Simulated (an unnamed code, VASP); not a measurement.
## Two plane-wave programs on Ga2AsP

Contents of POSCAR:

```
Ga2AsP
1.0
    3.7272920778      0.0000000000      0.0000000000
    0.0000000000      3.7272920778      0.0000000000
    0.0000000000      0.0000000000      5.7917950785
P Ga As
1 2 1
Direct
    0.0000000000      0.0000000000      0.0000000000
    0.0000000000      0.5000000000      0.7585251816
    0.5000000000      0.0000000000      0.2414748184
    0.5000000000      0.5000000000      0.5000000000
```

File INCAR.step1:

```
SYSTEM = Ga2AsP
PREC = Accurate
ENCUT = 520
ISMEAR = 0
SIGMA = 0.01
LREAL = .FALSE.
LASPH = .TRUE.
NELM = 100
NBANDS = 26
GGA = PE
ALGO = Normal
EDIFF = 1E-4
LWAVE = .TRUE.
LCHARG = .FALSE.
```

Contents of INCAR.step2:

```
SYSTEM = Ga2AsP
PREC = Accurate
ENCUT = 520
EDIFF = 1E-7
ISMEAR = 0
SIGMA = 0.01
LREAL = .FALSE.
LASPH = .TRUE.
NELM = 100
ALGO = Normal
ISIF = 2
LWAVE = .FALSE.
LCHARG = .FALSE.
METAGGA = R2SCAN
LMIXTAU = .TRUE.
NBANDS = 26
ISTART = 1
```

KPOINTS

```
regular mesh
0
G
  6 6 6
  0 0 0
```

Input for the unnamed code:

```yaml
crystal:
  lattice:
    - [3.7272920778, 0.0, 0.0]
    - [0.0, 3.7272920778, 0.0]
    - [0.0, 0.0, 5.7917950785]
  atoms:
    - { symbol: P, position: [0.0, 0.0, 0.0] }
    - { symbol: Ga, position: [0.0, 0.5, 0.7585251816] }
    - { symbol: As, position: [0.5, 0.5, 0.5] }
    - { symbol: Ga, position: [0.5, 0.0, 0.2414748184] }
kpoints:
  mp_grid: { grid: [6, 6, 6] }
  band_path:
    path:
      - [0.0, 0.0, 0.0]
      - [0.0, 0.5, 0.0]
      - [0.5, 0.5, 0.0]
      - [0.0, 0.0, 0.5]
      - [0.0, 0.5, 0.5]
      - [0.5, 0.5, 0.5]
    npoints: 1
hamiltonian:
  xc: r2scan
scf:
  occupations: { method: fixed }
  n_extra_bands: 5
output:
  forces: true
  stress: true
  eigenvalues: true
  write_density: true
  write_potential: true
  elf: true
  volumetric_format: npy
```

Change from the starting cell: epitaxial_xy strain -5.2%.

Alike in both runs: task single point; functional r2SCAN; k mesh 6 × 6 × 6; no spin polarisation.

|  | VASP | unnamed code |
| --- | --- | --- |
| version | VASP 6.6.1 | unnamed code |
| potentials or method | VASP PAW PBE potentials, release 64 (P, Ga_d, As) | plane waves, PAW |
| plane-wave cutoff (eV) | 520 | 500 |
| occupations | gaussian, width 0.01 eV | fixed |
| valence electrons in the cell | 36 | 46 |

VASP gave:

```
gap on the k mesh at the Fermi level (eV) : 0.95
pressure (GPa)                            : 5.8
rms of the force components (eV/Å)        : 0.009
```

Question: Which values does the unnamed code return?

Answer: gap on the k mesh at the Fermi level (eV): 0.95; pressure (GPa): 5.8; rms of the force components (eV/Å): 0.002.

VASP's potentials were made for PBE, not for r2SCAN. VASP's potentials hold 36 valence electrons a cell and the unnamed code's 46, so a difference there can come from the potentials and not from the codes.

Time and hardware:

|  | unnamed code | VASP |
| --- | --- | --- |
| wall time | 14 s | not given |
| run on | 4 threads | 1 core |
| processor | Arm Neoverse N1 | AMD EPYC 9R45 (Zen 5) |
| launch command | `dft run input.yaml --threads 4 --pin off --max-ram 3686MiB --backend cpu --events-out ev --progress --plain --runs-dir out` | `mpirun -np 1 vasp_std > vasp.out` |

Each run was timed once on a host shared with other jobs, which can slow it. A run may also have computed things that aren't shown. The unnamed code was a development build.
